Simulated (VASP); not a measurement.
# SrV (P1) in VASP: single point with PBE

Aim: the single point of SrV with PBE.

All numbers are computed with VASP 6.6.1; they aren't measurements. Logs are shortened: lines on timing, memory, paths and dates and some standing lists are left out, and cuts for length are marked.

### Step 1. The cell of the first run

The typed cell holds 2 atoms: a = 3.954 Å, b = 3.954 Å, c = 3.954 Å, α = 60.00°, β = 60.00°, γ = 60.00°.

### Step 2. Single point, PBE, collinear spin, ferromagnetic start (atoms moved at random)

Input file INCAR:

```
SYSTEM = SrV
  PREC = Accurate
  ENCUT = 520
  EDIFF = 1E-6
  ISMEAR = -1
  SIGMA = 0.05
  LREAL = .False.
  LASPH = .True.
  NELM = 150
  ALGO = Normal
  ISIF = 2
  LWAVE = .False.
  LCHARG = .False.
  ISPIN = 2
  MAGMOM = 0 2
  LORBIT = 11
  LMAXMIX = 4
  GGA = PE
  NBANDS = 22
```

Input file KPOINTS:

```
Automatic mesh
0
Gamma
  8 8 8
  0 0 0
```

Input file POSCAR:

```
SrV
1.0
    0.0000000000      2.7957652800      2.7957652800
    2.7957652800      0.0000000000      2.7957652800
    2.7957652800      2.7957652800      0.0000000000
Sr V
1 1
Direct
    0.0049290000     -0.0012480000     -0.0177750000
    0.5017010000      0.5044400000      0.4843830000
```

Potentials or basis: VASP PAW PBE potentials, release 64 (Sr_sv, V_sv).

The run is started by

```sh
$ cat potpaw_PBE.64/Sr_sv/POTCAR potpaw_PBE.64/V_sv/POTCAR > POTCAR
$ mpirun -np 1 vasp_std > vasp.out
```

OUTCAR:

```text
SYSTEM = SrV
   PREC = Accurate
   ENCUT = 520
   EDIFF = 1E-6
   ISMEAR = -1
   LREAL = .False.
   LASPH = .True.
   NELM = 150
   ISIF = 2
   ISPIN = 2
   LORBIT = 11
   GGA = PE

 ion  position               nearest neighbor table
   1  0.005  0.999  0.982-   2 2.77   2 2.79   2 2.79   2 2.80   2 2.80   2 2.82
   2  0.502  0.504  0.484-   1 2.77   1 2.79   1 2.79   1 2.80   1 2.80   1 2.82

  LATTYP: Found a face centered cubic cell.
 ALAT       =     5.5915305600

  Lattice vectors:

 A1 = (   0.0000000000,   2.7957652800,   2.7957652800)
 A2 = (   2.7957652800,   0.0000000000,   2.7957652800)
 A3 = (   2.7957652800,   2.7957652800,   0.0000000000)

Analysis of symmetry for initial positions (statically):
=====================================================================
 Subroutine PRICEL returns:
 Original cell was already a primitive cell.

 Routine SETGRP: Setting up the symmetry group for a
 face centered cubic supercell.

 Subroutine GETGRP returns: Found  1 space group operations
 (whereof  1 operations were pure point group operations)
 out of a pool of 48 trial point group operations.

The static configuration has the point symmetry C_1 .

Analysis of symmetry for dynamics (positions and initial velocities):
=====================================================================
 Subroutine PRICEL returns:
 Original cell was already a primitive cell.

 Routine SETGRP: Setting up the symmetry group for a
 face centered cubic supercell.

 Subroutine GETGRP returns: Found  1 space group operations
 (whereof  1 operations were pure point group operations)
 out of a pool of 48 trial point group operations.

The dynamic configuration has the point symmetry C_1 .

Analysis of structural, dynamic, and magnetic symmetry:
=====================================================================
 Subroutine PRICEL returns:
 Original cell was already a primitive cell.

 Routine SETGRP: Setting up the symmetry group for a
 face centered cubic supercell.

 Subroutine GETGRP returns: Found  1 space group operations
 (whereof  1 operations were pure point group operations)
 out of a pool of 48 trial point group operations.

The overall configuration has the point symmetry C_1 .

 Subroutine INISYM returns: Found  1 space group operations
 (whereof  1 operations are pure point group operations),
 and found     1 'primitive' translations

----------------------------------------------------------------------------------------

                                     Primitive cell

  volume of cell :      43.7051

  direct lattice vectors                    reciprocal lattice vectors
     0.000000000  2.795765280  2.795765280    -0.178841909  0.178841909  0.178841909
     2.795765280  0.000000000  2.795765280     0.178841909 -0.178841909  0.178841909
     2.795765280  2.795765280  0.000000000     0.178841909  0.178841909 -0.178841909

  length of vectors
     3.953809176  3.953809176  3.953809176     0.309763273  0.309763273  0.309763273

  position of ions in fractional coordinates (direct lattice)
     0.004929000  0.998752000  0.982225000
     0.501701000  0.504440000  0.484383000

  ion indices of the primitive-cell ions
   primitive index   ion index
                 1           1
                 2           2

----------------------------------------------------------------------------------------

 KPOINTS: Automatic mesh

Automatic generation of k-mesh.
 Grid dimensions read from file:
 generate k-points for:    8    8    8

 Generating k-lattice:

  Cartesian coordinates                     Fractional coordinates (reciprocal lattice)
    -0.022355239  0.022355239  0.022355239     0.125000000  0.000000000  0.000000000
     0.022355239 -0.022355239  0.022355239     0.000000000  0.125000000  0.000000000
     0.022355239  0.022355239 -0.022355239     0.000000000  0.000000000  0.125000000

  Length of vectors
     0.038720409  0.038720409  0.038720409

  Shift w.r.t. Gamma in fractional coordinates (k-lattice)
     0.000000000  0.000000000  0.000000000

 Subroutine IBZKPT returns following result:
 ===========================================

 Found    260 irreducible k-points:

 Following reciprocal coordinates:
            Coordinates               Weight
  0.000000  0.000000  0.000000      1.000000
  0.125000  0.000000  0.000000      2.000000
  0.000000  0.125000  0.000000      2.000000
  0.000000  0.000000  0.125000      2.000000
  0.125000  0.125000  0.125000      2.000000
  0.250000  0.000000  0.000000      2.000000
[... 16 lines left out ...]
  0.125000  0.000000  0.250000      2.000000
  0.125000  0.125000 -0.125000      2.000000
 [... further k-points ...]
   k-points           NKPTS =    260   k-points in BZ     NKDIM =    260   number of bands    NBANDS=     22
   number of dos      NEDOS =    301   number of ions     NIONS =      2
   total plane-waves  NPLWV =  27000
   dimension x,y,z NGX =    30 NGY =   30 NGZ =   30
   dimension x,y,z NGXF=    60 NGYF=   60 NGZF=   60
   ions per type =               1   1
   NGX,Y,Z   is equivalent  to a cutoff of  12.61, 12.61, 12.61 a.u.
   NGXF,Y,Z  is equivalent  to a cutoff of  25.23, 25.23, 25.23 a.u.
 SYSTEM =  SrV
   PREC   = accura    normal or accurate (medium, high low for compatibility)
   ISTART =      0    job   : 0-new  1-cont  2-samecut
   ICHARG =      2    charge: 1-file 2-atom 10-const
   ISPIN  =      2    spin polarized calculation?
   LNONCOLLINEAR =      F non collinear calculations
   LSORBIT =      F    spin-orbit coupling
   LASPH  =      T    aspherical Exc in radial PAW
   ENCUT  =  520.0 eV  38.22 Ry    6.18 a.u.   7.35  7.35  7.35*2*pi/ulx,y,z
   NELM   =    150;   NELMIN=  2; NELMDL= -5     # of ELM steps
   EDIFF  = 0.1E-05   stopping-criterion for ELM
   LREAL  =      F    real-space projection
   EDIFFG = 0.1E-04   stopping-criterion for IOM
   NSW    =      0    number of steps for IOM
   IBRION =     -1    ionic relax: 0-MD 1-quasi-New 2-CG
   NFREE  =      0    steps in history (QN), initial steepest desc. (CG)
   ISIF   =      2    stress and relaxation
   ISYM   =      2    0-nonsym 1-usesym 2-fastsym
   POTIM  = 0.5000    time-step for ionic-motion
   TEBEG  =    0.0;   TEEND  =   0.0 temperature during run
   PSTRESS=    0.0 pullay stress
   NELECT =      23.0000    total number of electrons
   NUPDOWN=      -1.0000    fix difference up-down
   EMIN   =  10.00;   EMAX   =-10.00  energy-range for DOS
   EFERMI =   0.00;   METHOD = LEGACY
   ISMEAR =    -1;   SIGMA  =   0.05  broadening in eV -4-tet -1-fermi 0-gaus
   EFERMI_NEDOS =   21; number of points for ismear=-14 and -15
   IALGO  =     38    algorithm
   IMIX   =      4    mixing-type and parameters
     AMIX     =   0.40;   BMIX     =  1.00
     AMIX_MAG =   1.60;   BMIX_MAG =  1.00
  volume/ion in A,a.u.               =      21.85       147.47
  Fermi-wavevector in a.u.,A,eV,Ry     =   1.321722  2.497692 23.768679  1.746949
  Thomas-Fermi vector in A             =   2.451455
   LORBIT       =     11    0 simple, 1 ext, 2 COOP (PROOUT), +10 PAW based schemes
   GGA     = PE    functional components
   LHFCALC =     F    Hartree Fock is set to
   AEXX    =    0.0000 exact exchange contribution
   IVDW    =     0    specifies the selected vdW correction
   LEPSILON=     F    determine dielectric tensor
   LRPA    =     F    only Hartree local field effects (RPA)
 spin polarized calculation
  energy-cutoff  :      520.00
  volume of cell :       43.71
 maximum number of plane-waves:      1243
 NGX is ok and might be reduce to    30

 number of electron      23.0000000 magnetization       3.0252506

 Free energy of the ion-electron system (eV)
  ---------------------------------------------------
  ext. energy  EPLUGINS =         0.00000000
  ---------------------------------------------------
  free energy    TOTEN  =        -6.46182563 eV

  energy without entropy =       -6.43927448  energy(sigma->0) =       -6.45055005

 E-fermi :   5.3257     XC(G=0): -10.5032

 val. band max:        5.2775606471   @ k =   0.2500   0.0000   0.3750
 cond. band min:       5.3394387269   @ k =   0.0000   0.5000   0.1250
 fundamental gap:      0.0618780798
 Fermi energy:         5.3256733361

 spin component 1

 k-point     1 :       0.0000    0.0000    0.0000
  band No.  band energies     occupation
      1     -59.1482      1.00000
      2     -33.0949      1.00000
      3     -33.0947      1.00000
      4     -33.0946      1.00000
      5     -29.1642      1.00000
      6     -11.1788      1.00000
[... 14 lines left out ...]
     21      14.7143      0.00000
     22      14.7166      0.00000
[... 552 lines left out ...]
  band No.  band energies     occupation
      1     -59.1477      1.00000
      2     -33.1098      1.00000
      3     -33.0968      1.00000
      4     -33.0962      1.00000
      5     -29.1262      1.00000
      6     -11.4544      1.00000
[... 14 lines left out ...]
     21      15.8851      0.00000
     22      16.5232      0.00000

 [... further k-points ...]

 spin component 2

 k-point     1 :       0.0000    0.0000    0.0000
  band No.  band energies     occupation
      1     -56.7852      1.00000
      2     -30.7453      1.00000
      3     -30.7450      1.00000
      4     -30.7449      1.00000
      5     -29.0690      1.00000
      6     -11.0500      1.00000
[... 14 lines left out ...]
     21      16.0616      0.00000
     22      16.0625      0.00000
[... 552 lines left out ...]
  band No.  band energies     occupation
      1     -56.7846      1.00000
      2     -30.7766      1.00000
      3     -30.7474      1.00000
      4     -30.7467      1.00000
      5     -29.0159      1.00000
      6     -11.3094      1.00000
[... 14 lines left out ...]
     21      16.2473      0.00000
     22      17.6476      0.00000

 [... further k-points ...]

------------------------ aborting loop because EDIFF is reached ----------------------------------------

  FORCE on cell =-STRESS in cart. coord.  units (eV):
  Direction    XX          YY          ZZ          XY          YZ          ZX
  --------------------------------------------------------------------------------------
  -------------------------------------------------------------------------------------
  Total        5.4213747      5.4149987      5.4153618      0.0011080      0.0002922     -0.0028987
  in kB      198.7411931    198.5074567    198.5207646      0.0406189      0.0107116     -0.1062626
  external PRESSURE =     198.5898048 kB  Pullay stress =       0.0000000 kB

 VOLUME and BASIS-vectors are now :
 -----------------------------------------------------------------------------
  energy-cutoff  :      520.00
  volume of cell :       43.71
      direct lattice vectors                 reciprocal lattice vectors
     0.000000000  2.795765280  2.795765280    -0.178841909  0.178841909  0.178841909
     2.795765280  0.000000000  2.795765280     0.178841909 -0.178841909  0.178841909
     2.795765280  2.795765280  0.000000000     0.178841909  0.178841909 -0.178841909

 POSITION                                       TOTAL-FORCE (eV/Angst)
 -----------------------------------------------------------------------------------
      5.53835      2.75985      2.80606         0.093216     -0.012621      0.029254
      2.76452      2.75686      2.81293        -0.093216      0.012621     -0.029254
 -----------------------------------------------------------------------------------
    total drift:                               -0.000202     -0.000129     -0.000198

  FREE ENERGIE OF THE ION-ELECTRON SYSTEM (eV)
  ---------------------------------------------------
  free  energy   TOTEN  =        -6.4618256339 eV

  energy  without entropy=       -6.4392744757  energy(sigma->0) =       -6.45055005

 total charge

# of ion       s       p       d       tot
------------------------------------------
    1        2.085   5.747   0.509   8.340
    2        2.290   6.037   3.275  11.602
--------------------------------------------------
tot          4.375  11.784   3.784  19.943

 magnetization (x)

# of ion       s       p       d       tot
------------------------------------------
    1        0.008   0.021   0.135   0.164
    2        0.066   0.010   2.441   2.516
--------------------------------------------------
tot          0.074   0.031   2.576   2.681
```

It took 9.3 min on 1 thread of Intel Xeon (Emerald Rapids), shared host; peak memory 0.5 GiB.

Results:

- Free energy: -6.4618 eV
- Pressure: 19.9 GPa
- Largest force: 0.099 eV/Å
- Band gap on the k mesh: zero (filled and empty bands overlap)
- Net moment: 3.03 μB per cell
- Site moments: Sr +0.16; V +2.52 μB
- Valence electrons inside the program's atomic spheres: Sr 8.34; V 11.60

Forces on the atoms (eV/Å):
```
Sr   0.093 -0.013  0.029
V   -0.093  0.013 -0.029
```

Levels at points of the mesh, in eV from the Fermi level:
Spin up:
```
           k point  band 10  band 11  band 12  band 13  band 14  band 15  band 16  band 17
(0.00, 0.00, 0.00)    -1.67    -1.67    -1.40    -1.40    -1.40     5.55     5.56     5.56
(0.50, 0.00, 0.00)    -1.22    -0.30    -0.29     0.08     0.08     1.45     2.06     2.06
(0.00, 0.50, 0.00)    -1.22    -0.30    -0.30     0.08     0.08     1.45     2.06     2.06
(0.00, 0.00, 0.50)    -1.22    -0.30    -0.29     0.08     0.08     1.45     2.06     2.06
(0.50, 0.50, 0.50)    -1.22    -0.30    -0.29     0.08     0.08     1.45     2.06     2.06
(0.50, 0.50, 0.00)    -1.81    -1.12    -0.66     0.34     0.34     1.37     4.48     5.68
(0.00, 0.50, 0.50)    -1.81    -1.12    -0.66     0.34     0.34     1.37     4.49     5.68
(0.50, 0.00, 0.50)    -1.81    -1.12    -0.66     0.34     0.34     1.37     4.48     5.68
```
Spin down:
| k point | band 8 | band 9 | band 10 | band 11 | band 12 | band 13 |
| --- | --- | --- | --- | --- | --- | --- |
| (0.00, 0.00, 0.00) | -16.38 | -4.12 | -0.15 | -0.15 | -0.15 | 0.46 |
| (0.50, 0.00, 0.00) | -16.51 | -1.29 | -0.22 | 1.60 | 1.60 | 2.60 |
| (0.00, 0.50, 0.00) | -16.51 | -1.29 | -0.22 | 1.60 | 1.60 | 2.60 |
| (0.00, 0.00, 0.50) | -16.51 | -1.29 | -0.22 | 1.60 | 1.60 | 2.61 |
| (0.50, 0.50, 0.50) | -16.51 | -1.29 | -0.22 | 1.60 | 1.60 | 2.60 |
| (0.50, 0.50, 0.00) | -16.55 | -1.88 | -0.65 | 1.24 | 1.60 | 1.67 |
| (0.00, 0.50, 0.50) | -16.55 | -1.88 | -0.65 | 1.24 | 1.56 | 1.72 |
| (0.50, 0.00, 0.50) | -16.55 | -1.88 | -0.65 | 1.24 | 1.61 | 1.66 |

Caveat: the cell differs from its parent crystal (atoms moved at random); the cell stands under pressure.

The gap in the log of VASP goes by the Fermi energy; the results here count the filled bands.